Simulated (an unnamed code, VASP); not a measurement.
# Two plane-wave programs on MgS

```
Mg S
1.0
     0.00000    2.74911    2.74911
     2.74911    0.00000    2.74911
     2.74911    2.74911    0.00000
Mg S
1 1
Cartesian
  0.0000 0.0000 0.0000
  1.3746 1.3746 1.3746
```

Alike in both runs: task single point; functional r2SCAN; dispersion D3(BJ); k mesh 6 × 6 × 6; occupations gaussian, width 0.05 eV; no spin polarisation.

|  | VASP | unnamed code |
| --- | --- | --- |
| version | VASP 6.6.1 | unnamed code |
| potentials or method | VASP PAW PBE potentials, release 64 (Mg, S) | scalar-relativistic, plane waves, PAW |
| plane-wave cutoff (eV) | 660 | 500 |
| valence electrons in the cell | 8 | 16 |

```tsv
	VASP	unnamed code	unnamed code less VASP
gap on the k mesh at the Fermi level (eV)	4.24	4.24	-0.001
least direct gap on the mesh (eV)	4.62	4.63	+0.011
pressure (GPa)	5.0	5.2	+0.24
```

VASP's potentials were made for PBE, not for r2SCAN. VASP's potentials hold 8 valence electrons a cell and the unnamed code's 16, so a difference there can come from the potentials and not from the codes. The unnamed code's warnings: dispersion damping borrowed.

How long it took:

|  | VASP | unnamed code |
| --- | --- | --- |
| wall time | not given | 6.8 s |
| run on | 1 core | 1 thread |
| processor | Intel Xeon 8259CL | Intel Xeon at 2.5 GHz (Skylake/Cascade Lake) |
| launch command | `mpirun -np 1 vasp_std > vasp.out` | `dft run input.yaml --threads 1 --pin off --max-ram 2560MiB --backend cpu --events-out ev --progress --plain --runs-dir out` |

Each time is that of a single run on a host shared with other jobs, which can slow it. A time includes anything else that the run computed. The unnamed code was a development build.
